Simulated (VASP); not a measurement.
# CdF2 (Fm-3m) in VASP: a series of runs, part 2 of 2

VASP 6.6.1. Earlier steps stand in the parts before.

### Step 5. Relaxation of cell and atoms, RPBE

This run uses another cell than the first one, of 13.03 Å³/atom.

File INCAR:

```
PREC     = Accurate       # precision mode
ENCUT    = 600            # plane-wave cutoff, eV
EDIFF    = 1E-7           # SCF threshold, eV
ISMEAR   = -1             # smearing method
SIGMA    = 0.05           # smearing width, eV
LREAL    = F              # projectors in reciprocal space
LASPH    = T              # aspherical terms in the spheres
NELM     = 80             # most SCF steps
ALGO     = Normal         # electronic algorithm
ISIF     = 3              # what is computed and relaxed
LWAVE    = F              # write WAVECAR
LCHARG   = F              # write CHGCAR
GGA      = RP             # functional
IBRION   = 2              # ionic algorithm
NSW      = 60             # ionic steps
EDIFFG   = -0.01          # ionic threshold
```

File KPOINTS:

```
Automatic mesh
0
Gamma
  9 9 9
```

File POSCAR:

```
CdF2
1.0
    0.0000000000      2.6940000000      2.6940000000
    2.6940000000      0.0000000000      2.6940000000
    2.6940000000      2.6940000000      0.0000000000
Cd F
1 2
Direct
    0.0000000000      0.0000000000      0.0000000000
    0.7500000000      0.7500000000      0.7500000000
    0.2500000000      0.2500000000      0.2500000000
```

Potentials or basis: VASP PAW PBE potentials, release 64 (Cd, F).

Command:

```
> cat potpaw_PBE.64/Cd/POTCAR potpaw_PBE.64/F/POTCAR > POTCAR
> mpirun -np 1 vasp_std > vasp.out
```

OUTCAR:

```text
PREC = Accurate
   ENCUT = 600
   EDIFF = 1E-7
   ISMEAR = -1
   LREAL = F
   LASPH = T
   NELM = 80
   ISIF = 3
   GGA = RP
   IBRION = 2
   NSW = 60
   EDIFFG = -0.01

 ion  position               nearest neighbor table
   1  0.000  0.000  0.000-   2 2.33   2 2.33   2 2.33   2 2.33   3 2.33   3 2.33   3 2.33   3 2.33

   2  0.750  0.750  0.750-   1 2.33   1 2.33   1 2.33   1 2.33
   3  0.250  0.250  0.250-   1 2.33   1 2.33   1 2.33   1 2.33

  LATTYP: Found a face centered cubic cell.
 ALAT       =     5.3880000000

  Lattice vectors:

 A1 = (   0.0000000000,   2.6940000000,   2.6940000000)
 A2 = (   2.6940000000,   0.0000000000,   2.6940000000)
 A3 = (   2.6940000000,   2.6940000000,   0.0000000000)

Analysis of symmetry for initial positions (statically):
=====================================================================
 Subroutine PRICEL returns:
 Original cell was already a primitive cell.

 Routine SETGRP: Setting up the symmetry group for a
 face centered cubic supercell.

 Subroutine GETGRP returns: Found 48 space group operations
 (whereof 48 operations were pure point group operations)
 out of a pool of 48 trial point group operations.

The static configuration has the point symmetry O_h .

Analysis of symmetry for dynamics (positions and initial velocities):
=====================================================================
[... 144 lines left out ...]
 non-spin polarized calculation
  energy-cutoff  :      600.00
  volume of cell :       39.10
 maximum number of plane-waves:      1324
   NGX = 15   NGY = 15   NGZ = 15

--------------------------------------- Ionic step        1  -------------------------------------------

 number of electron      25.9999977 magnetization

 Free energy of the ion-electron system (eV)
  ---------------------------------------------------
  ext. energy  EPLUGINS =         0.00000000
  ---------------------------------------------------
  free energy    TOTEN  =        -9.89975583 eV

  energy without entropy =       -9.89975583  energy(sigma->0) =       -9.89975583

 E-fermi :  -0.0021     XC(G=0): -10.0369

 val. band max:       -1.1504696799   @ k =  -0.3333   0.4444   0.2222
 cond. band min:       2.1490328564   @ k =   0.0000   0.0000   0.0000
 fundamental gap:      3.2995025363
 Fermi energy:        -0.0020750450

 k-point     1 :       0.0000    0.0000    0.0000
  band No.  band energies     occupation
      1     -22.0210      2.00000
      2     -20.9407      2.00000
      3      -6.7428      2.00000
      4      -6.7428      2.00000
      5      -6.7428      2.00000
      6      -5.5701      2.00000
[... 544 lines left out ...]
--------------------------------------- Ionic step        3  -------------------------------------------

 number of electron      26.0000013 magnetization

 Free energy of the ion-electron system (eV)
  ---------------------------------------------------
  ext. energy  EPLUGINS =         0.00000000
  ---------------------------------------------------
  free energy    TOTEN  =       -10.03243303 eV

  energy without entropy =      -10.03243303  energy(sigma->0) =      -10.03243303

 E-fermi :  -0.7304     XC(G=0):  -9.4614

 val. band max:       -1.8629550448   @ k =  -0.3333   0.4444   0.2222
 cond. band min:       1.0567211925   @ k =   0.0000   0.0000   0.0000
 fundamental gap:      2.9196762374
 Fermi energy:        -0.7304382512

 k-point     1 :       0.0000    0.0000    0.0000
  band No.  band energies     occupation
      1     -22.2172      2.00000
      2     -21.3966      2.00000
      3      -7.2522      2.00000
      4      -7.2521      2.00000
      5      -7.2521      2.00000
      6      -6.4821      2.00000
[... 501 lines left out ...]
  FREE ENERGIE OF THE ION-ELECTRON SYSTEM (eV)
  ---------------------------------------------------
  free  energy   TOTEN  =       -10.0324330337 eV

  energy  without entropy=      -10.0324330337  energy(sigma->0) =      -10.03243303

 reached required accuracy - stopping structural energy minimisation
```

OSZICAR:

```text
N       E                     dE             d eps       ncg     rms          rms(c)
DAV:   1     0.232251859136E+03    0.23225E+03   -0.17145E+04  1190   0.174E+03
DAV:   2    -0.105625711127E+01   -0.23331E+03   -0.22646E+03  1317   0.414E+02
DAV:   3    -0.115763906463E+02   -0.10520E+02   -0.10494E+02  1302   0.992E+01
[... 33 lines left out ...]
DAV:   5    -0.100324517501E+02    0.18700E-03   -0.50100E-04  1249   0.267E-01    0.513E-02
DAV:   6    -0.100324286180E+02    0.23132E-04   -0.10443E-04  1420   0.168E-01    0.873E-03
DAV:   7    -0.100324323614E+02   -0.37434E-05   -0.92884E-06  1264   0.322E-02    0.639E-03
DAV:   8    -0.100324331116E+02   -0.75026E-06   -0.17536E-06  1301   0.215E-02    0.102E-03
DAV:   9    -0.100324330337E+02    0.77916E-07   -0.67449E-08   901   0.276E-03
   3 F= -.10032433E+02 E0= -.10032433E+02  d E =-.132677E+00
```

Run time: 81 s. Hardware: 1 thread of Intel Xeon Platinum 8259CL at 2.50GHz (Skylake/Cascade Lake), shared host; peak memory 0.19 GiB.

Results:

| Quantity | Value |
| --- | --- |
| Free energy | -10.0324 eV |
| Relaxed volume | 14.48 Å³/atom |
| Relaxed cell | a = 3.946 Å, b = 3.946 Å, c = 3.946 Å, α = 60.00°, β = 60.00°, γ = 60.00° |
| Space group after relaxing (to 0.1 Å) | Fm-3m (No. 225) |
| Energy gained by relaxing | 44.2 meV/atom |
| Ionic steps | 3 |
| Pressure after relaxing | 0.0 GPa |
| Band gap on the k mesh | 2.92 eV (least direct gap 3.51 eV) |

Step by step:
```csv
step,energy change (eV),largest force (eV/Å),pressure (GPa),volume (Å³)
1,0.0000,0.0000,10.78,39.10
2,-0.1292,0.0000,-1.37,44.28
3,-0.1327,0.0000,0.05,43.45
```

Final structure:
```
Cd F
1.0
     0.00000    2.79042    2.79042
     2.79042    0.00000    2.79042
     2.79042    2.79042    0.00000
Cd F
1 2
Direct
  0.00000 0.00000 0.00000
  0.75000 0.75000 0.75000
  0.25000 0.25000 0.25000
```

Levels at points of the mesh, in eV from the valence-band top:
| k point | band 11 | band 12 | band 13 | band 14 | band 15 | band 16 |
| --- | --- | --- | --- | --- | --- | --- |
| (0.00, 0.00, 0.00) | -0.59 | -0.59 | -0.59 | 2.92 | 12.42 | 12.42 |

Caveat: the PAW data sets were made with another functional, which shifts forces and pressure a little; an odd mesh through Γ misses points on the zone boundary, where band edges can lie.

### Step 6. The runs side by side

```tsv
task	level	cell	cutoff (eV)	gap on the mesh (eV)	pressure (GPa)
single point	BLYP	a = 3.912 Å, angles 60.0°, 3 atoms	520	2.87	0.5
single point	RPBE	a = 3.941 Å, angles 60.0°, 3 atoms	520	2.93	0.4
single point	revPBE	a = 3.924 Å, angles 60.0°, 3 atoms	520	2.94	0.4
relaxation of cell and atoms	RPBE	relaxed from a = 3.810 Å, angles 60.0°, 3 atoms	600	2.92	0.0
```

Alike in all rows: potentials or basis VASP PAW PBE potentials, release 64 (Cd, F); no spin polarisation; k mesh 9 × 9 × 9; smearing fermi-dirac 0.05 eV.

Caveats: the PAW data sets were made with another functional, which shifts forces and pressure a little; an odd mesh through Γ misses points on the zone boundary, where band edges can lie.

Total energies depend on the potentials used, so only differences within one code and one set of settings carry meaning.
